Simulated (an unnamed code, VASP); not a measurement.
# One calculation of Ni, two programs

INCAR

```
PREC = Accurate
ENCUT = 520
EDIFF = 1E-6
ISMEAR = -1
SIGMA = 0.05
LREAL = False
LASPH = True
NELM = 150
ALGO = Normal
ISIF = 2
LWAVE = False
LCHARG = True
ISPIN = 2
MAGMOM = 0.691 0.691
LORBIT = 11
LMAXMIX = 4
GGA = RP
LELF = True
LVHAR = True
NBANDS = 21
```

The input KPOINTS:

```
regular mesh
0
Gamma
  20 20 15
```

Contents of POSCAR:

```
Ni
1.0
    2.5085318010      0.0000000000      0.0000000000
    0.0000000000      2.5085318010      0.0000000000
    0.0000000000      0.0000000000      3.5439335474
Ni
2
Direct
    0.0000000000      0.0000000000      0.0000000000
    0.5000000000      0.5000000000      0.5000000000
```

Input for the unnamed code:

```yaml
crystal:
  lattice:
    - [2.508531801, 0.0, 0.0]
    - [0.0, 2.508531801, 0.0]
    - [0.0, 0.0, 3.5439335474]
  atoms:
    - { symbol: Ni, position: [0.0, 0.0, 0.0], spin: 0.691 }
    - { symbol: Ni, position: [0.5, 0.5, 0.5], spin: 0.691 }
hamiltonian:
  xc: rpbe
  pseudopotentials:
    kind: paw
    paw:
      Ni: "pseudopotentials/Ni.paw"
basis:
  ecutwfc: 420
  fft_grid_basis: typed
kpoints:
  mp_grid: { grid: [20, 20, 15], shift: [0, 0, 0] }
magnetization:
  spin_polarized: true
scf:
  occupations: { method: fermi_dirac, width: 0.05 }
output:
  stress: true
```

Alike in both runs: task single point; functional RPBE; k mesh 20 × 20 × 15; occupations fermi-dirac, width 0.05 eV; collinear spin.

|  | VASP | unnamed code |
| --- | --- | --- |
| version | VASP 6.6.1 | unnamed code |
| potentials or method | VASP PAW PBE potentials, release 64 (Ni) | plane waves (420 eV) with PAW, scalar-relativistic |
| plane-wave cutoff (eV) | 520 | 420 |
| valence electrons in the cell | 20 | 36 |

The unnamed code gave:

| Property | Result |
| --- | --- |
| pressure (GPa) | 1.0 |
| traceless stress, the component that is largest in VASP (GPa) | 0.10 |
| net moment per atom (μB) | 0.65 |
| size of the moment on the site where the two differ most (μB) | 0.69 |

Which values does VASP return?

Pressure (GPa): 1.2; traceless stress, the component that is largest in VASP (GPa): 0.08; net moment per atom (μB): 0.64; size of the moment on the site where the two differ most (μB): 0.65.

VASP's potentials were made for PBE, not for RPBE. Site moments also hang on the region over which each program counts them. VASP's potentials hold 20 valence electrons a cell and the unnamed code's 36, so a difference there can come from the potentials and not from the codes.
